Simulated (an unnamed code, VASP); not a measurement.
TaSe2: VASP beside the unnamed code

```
CELL_PARAMETERS angstrom
3.42110 0.00000 0.00000
-1.71055 2.96276 0.00000
0.00000 0.00000 25.18000
ATOMIC_POSITIONS crystal
Se 0.33333 0.66667 0.56287
Se 0.33333 0.66667 0.69481
Ta 0.00000 0.00000 0.62843
```

Alike in both runs: task single point; functional PBEsol; dispersion D3(BJ); k mesh 12 × 12 × 1; occupations gaussian, width 0.04 eV; no spin polarisation.

```csv
,VASP,unnamed code
version,VASP 6.6.1,unnamed code
potentials or method,"VASP PAW PBE potentials, release 64 (Se, Ta_pv), cutoff 400 eV","scalar-relativistic, plane waves, PAW"
valence electrons in the cell,23,45
```

```tsv
	VASP	unnamed code	unnamed code less VASP
gap on the k mesh at the Fermi level (eV)	none	none	-
rms of the force components (eV/Å)	0.098	0.090	-0.0080
```

VASP's potentials were made for PBE, not for PBEsol, and the unnamed code warns of the same on its side. A gap of «none» marks a metal or a gap that the smearing closes. VASP's potentials hold 23 valence electrons a cell and the unnamed code's 45, so a difference there can come from the potentials and not from the codes.

Neither program's run includes spin-orbit coupling.

Cost of the runs:

- unnamed code: 11 s of wall time on 2 threads of an Arm Neoverse V1, started by `dft run input.yaml --threads 2 --pin off --max-ram 5120MiB --backend cpu --events-out ev --progress --plain --runs-dir out`.

Each run was timed once on a shared host, so it is rough. A time includes anything else that the run computed. The unnamed code was a development build.
